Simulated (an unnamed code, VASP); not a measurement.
## SiC: VASP beside the unnamed code

```xyz
6
Lattice="3.9341 0.0000 0.0000 -1.9671 3.4071 0.0000 0.0000 0.0000 5.6313" Properties=species:S:1:pos:R:3 pbc="T T T"
Si    0.0000    0.0000    0.9386
Si    0.0000    0.0000    2.8157
Si    0.0000    0.0000    4.6928
C     1.5637    2.7085    0.0000
C     0.8066    0.0000    1.8771
C    -0.4033    0.6986    3.7542
```

Alike in both runs: task relaxation of cell and atoms; functional PBE; k mesh 6 × 6 × 4; occupations gaussian, width 0.1 eV; no spin polarisation.

|  | VASP | unnamed code |
| --- | --- | --- |
| version | VASP 6.6.1 | unnamed code |
| potentials or method | VASP PAW PBE potentials, release 64 (Si, C), cutoff 600 eV | scalar-relativistic, plane waves, PAW |
| valence electrons in the cell | 24 | 24 |

```tsv
	VASP	unnamed code	unnamed code less VASP
gap on the k mesh at the Fermi level, each at its own relaxed structure (eV)	none	none	-
relaxed volume (Å³/atom)	8.34	8.35	+0.010
relaxed length of the cell vector where the two differ most in proportion (Å)	7.022	7.027	+0.0044
```

A gap of «none» marks a metal or a gap that the smearing closes.

Noted on VASP's run: the volume moved by over 15 %.

Cost of the runs:

|  | VASP | unnamed code |
| --- | --- | --- |
| wall time | not given | 78 s |
| run on | 1 core | 1 thread |
| processor | Intel Xeon 8259CL | Arm Neoverse V1 |
| launch command | `mpirun -np 1 vasp_std > vasp.out` | `dft run input.yaml --threads 1 --pin off --max-ram 2560MiB --backend cpu --events-out ev --progress --plain --runs-dir out` |

Each time is that of a single run on a shared host, so it is rough. The unnamed code's time covers its whole relaxation, of 21 steps. The unnamed code was a development build. These times show the scale of the cost.
